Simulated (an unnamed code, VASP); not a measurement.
One calculation of ScInSbP3, two programs

```
Sc In Sb P
1.0
     4.84863    0.00000    0.00000
    -2.42432    4.19904    0.00000
     0.00000    0.00000    7.13235
Sc In Sb P
1 1 1 3
Cartesian
  0.0000 2.7994 3.5662
  0.0000 0.0000 3.5662
  0.0000 2.7994 0.0000
  2.4243 1.3997 1.2015
  2.4243 1.3997 5.9309
  2.4243 1.3997 3.5662
```

Alike in both runs: task relaxation of cell and atoms; functional PBE; k mesh 6 × 6 × 4; occupations gaussian, width 0.1 eV; no spin polarisation.

```csv
,VASP,unnamed code
version,VASP 6.6.1,unnamed code
potentials or method,"VASP PAW PBE potentials, release 64 (Sc_sv, In_d, Sb, P)","scalar-relativistic, plane waves, PAW"
plane-wave cutoff (eV),600,420
valence electrons in the cell,44,54
```

The unnamed code gave:

* gap on the k mesh at the Fermi level, each at its own relaxed structure (eV): none
* relaxed volume (Å³/atom): 24.16
* relaxed length of the cell vector where the two differ most in proportion (Å): 4.983

Task: Which values does VASP return?

Result: gap on the k mesh at the Fermi level, each at its own relaxed structure (eV): none; relaxed volume (Å³/atom): 24.12; relaxed length of the cell vector where the two differ most in proportion (Å): 4.977.

A gap of «none» marks a metal or a gap that the smearing closes. VASP's potentials hold 44 valence electrons a cell and the unnamed code's 54, so a difference there can come from the potentials and not from the codes.

Neither program's run includes spin-orbit coupling.

How long it took:

- unnamed code: 227 s of wall time on 1 thread of an AMD EPYC 7571, started by `dft run input.yaml --threads 1 --pin off --max-ram 2560MiB --backend cpu --events-out ev --progress --plain --runs-dir out`.

Each time is that of a single run on a host shared with other jobs, which can slow it. The unnamed code's time covers its whole relaxation, of 6 steps. The unnamed code was a development build. These times show the scale of the cost.
